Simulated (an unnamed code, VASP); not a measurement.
**Ti5AlN6 in VASP and in the unnamed code**

```
Ti Al N
1.0
     2.97793   -0.00073   -0.00075
    -0.00073    2.97802   -0.00010
    -0.00263   -0.00047   12.75986
Ti Al N
5 1 6
Direct
  0.50003 0.50000 0.17018
  0.00002 0.00001 0.33113
  0.50000 0.50001 0.50000
  0.99998 0.00000 0.66887
  0.49996 0.49999 0.82982
  0.99999 0.99996 0.00000
  0.00004 0.00000 0.15959
  0.50003 0.50001 0.33441
  0.00000 0.00001 0.50000
  0.49997 0.50000 0.66559
  0.99996 0.00000 0.84041
  0.50001 0.50002 0.00000
```

Change from the starting cell: cell x1, atoms moved at random (sigma 0.15 Å) and cell strained at random (1.5 %), then relaxed without symmetry.

Alike in both runs: functional PBE; k mesh 8 × 8 × 2; occupations gaussian, width 0.2 eV; no spin polarisation.

The unnamed code relaxed the structure, and its values are those at the end. VASP's run is a single point on that final structure, the one shown.

```csv
,VASP,unnamed code
version,VASP 6.6.1,unnamed code
potentials or method,"VASP PAW PBE potentials, release 64 (Ti_sv, Al, N)","scalar-relativistic, plane waves, PAW"
plane-wave cutoff (eV),600,420
valence electrons in the cell,93,93
```

```tsv
	VASP	unnamed code	unnamed code less VASP
gap on the k mesh at the Fermi level (eV)	none	none	-
pressure (GPa)	0.2	0.0	-0.22
rms of the force components (eV/Å)	0.004	0.004	-0.0004
```

A gap of «none» marks a metal or a gap that the smearing closes. With one functional, cell and mesh, what is left measures potentials, basis and numerics.

Run times:

- unnamed code: 94 s of wall time on 4 threads of an Intel Xeon Platinum 8259CL (Skylake/Cascade Lake), started by `dft run input.yaml --threads 4 --pin off --max-ram 8192MiB --backend cpu --events-out ev --progress --plain --runs-dir out`.

Each time is that of a single run on a shared host, so it is rough. The unnamed code's time covers its whole relaxation, of 7 steps. The unnamed code was a development build. These times show the scale of the cost.
